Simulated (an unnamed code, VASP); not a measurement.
## SiC: VASP beside the unnamed code

File POSCAR:

```
SiC
1.0
    0.0315228309      2.1701524310      2.1701524310
    2.1701524310      0.0315228309      2.1701524310
    2.1701524310      2.1701524310      0.0315228309
Si C
1 1
Direct
    0.0007164660      0.0007164660      0.0007164660
    0.2492835340      0.2492835340      0.2492835340
```

Contents of INCAR.step1:

```
PREC = Accurate
ENCUT = 520
EDIFF = 1E-5
ISMEAR = 0
SIGMA = 0.01
LREAL = False
LASPH = True
NELM = 100
ALGO = Normal
ISIF = 2
LWAVE = True
LCHARG = False
GGA = PE
NBANDS = 11
```

File INCAR.step2:

```
PREC = Accurate
ENCUT = 520
EDIFF = 1E-6
ISMEAR = 0
SIGMA = 0.01
LREAL = False
LASPH = True
NELM = 100
ALGO = Normal
ISIF = 2
LWAVE = False
LCHARG = False
GGA = PE
LHFCALC = True
HFSCREEN = 0.2079
PRECFOCK = Normal
ISTART = 1
NBANDS = 11
```

Contents of KPOINTS:

```
regular mesh
0
Gamma
  8 8 8
```

Input for the unnamed code:

```yaml
crystal:
  lattice:
    - [0.0315228309, 2.170152431, 2.170152431]
    - [2.170152431, 0.0315228309, 2.170152431]
    - [2.170152431, 2.170152431, 0.0315228309]
  atoms:
    - { symbol: Si, position: [0.000716466, 0.000716466, 0.000716466] }
    - { symbol: C, position: [0.249283534, 0.249283534, 0.249283534] }
kpoints:
  mp_grid: { grid: [8, 8, 8] }
  band_path:
    path:
      - [0.0, 0.0, 0.0]
      - [-0.5, -0.5, 0.0]
      - [-0.375, -0.375, 0.25]
      - [-0.375, 0.0, 0.375]
      - [0.0, 0.0, 0.5]
      - [-0.5, -0.25, 0.25]
    npoints: 1
hamiltonian:
  xc: hse06
scf:
  occupations: { method: fixed }
  n_extra_bands: 4
output:
  forces: true
  stress: true
  eigenvalues: true
```

Change from the starting cell: epitaxial_111 strain -1.8%.

Alike in both runs: task single point; functional HSE06; k mesh 8 × 8 × 8; no spin polarisation.

```csv
,VASP,unnamed code
version,VASP 6.6.1,unnamed code
potentials or method,"VASP PAW PBE potentials, release 64 (Si, C)","plane waves, PAW"
plane-wave cutoff (eV),520,420
occupations,"gaussian, width 0.01 eV",fixed
valence electrons in the cell,8,8
```

|  | VASP | unnamed code | unnamed code less VASP |
| --- | --- | --- | --- |
| gap on the k mesh at the Fermi level (eV) | 2.12 | 2.12 | -0.003 |
| pressure (GPa) | 6.5 | 6.9 | +0.44 |
| traceless stress, the component that is largest in VASP (GPa) | -4.03 | -4.02 | +0.017 |
| rms of the force components (eV/Å) | 0.003 | 0.004 | +0.0013 |

Atom by atom the forces differ by 0.001 eV/Å (rms over components). The unnamed code's warnings: stress exchange threshold loose, stress scf threshold loose.
